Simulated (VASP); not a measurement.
**WS2: single point with PBE+D3(BJ)**

Slab: WS2, a slab with vacuum.

```
CELL_PARAMETERS angstrom
3.15959 0.00000 0.00000
-1.57980 2.73629 0.00000
0.00000 0.00000 23.80376
ATOMIC_POSITIONS crystal
W 0.00000 0.00000 0.25525
W 0.00000 0.00000 0.56158
S 0.33333 0.66667 0.32146
S 0.33333 0.66667 0.18905
S 0.33333 0.66667 0.62779
S 0.33333 0.66667 0.49538
```

```yaml
Program: VASP 6.6.1
Task: single point
Functional: PBE
Dispersion: D3(BJ)
Potentials_or_basis: VASP PAW PBE potentials, release 64 (W_sv, S)
Cutoff: 400 eV
k_mesh: 9 × 9 × 1
Occupations: gaussian, width 0.05 eV
Spin: no spin polarisation
Dipole_correction: yes
Further_INCAR_settings: ALGO = Normal; EDIFF = 1e-06; NBANDS = 35; NELMDL = -8
```

```
Largest force              : 0.058 eV/Å
Band gap on the k mesh     : 1.91 eV, direct
Dispersion energy per atom : -0.336 eV
```

Forces on the atoms (eV/Å):
```
W    0.000  0.000  0.030
W    0.000  0.000 -0.030
S    0.000  0.000  0.058
S    0.000  0.000 -0.001
S    0.000  0.000  0.001
S    0.000  0.000 -0.058
```

Levels at points of the mesh, in eV from the valence-band top:
| k point | band 22 | band 23 | band 24 | band 25 | band 26 | band 27 | band 28 | band 29 | band 30 | band 31 |
| --- | --- | --- | --- | --- | --- | --- | --- | --- | --- | --- |
| (0.00, 0.00, 0.00) | -1.58 | -1.58 | -1.58 | -0.26 | 0.00 | 2.92 | 2.92 | 2.93 | 2.93 | 3.05 |

Wall time 48 s on 1 thread of Intel(R) Xeon(R) Platinum 8559C (Emerald Rapids), on a shared host, peak memory 0.3 GiB.

Caveat: spin-orbit coupling is left out, which moves the levels of the heavy elements.
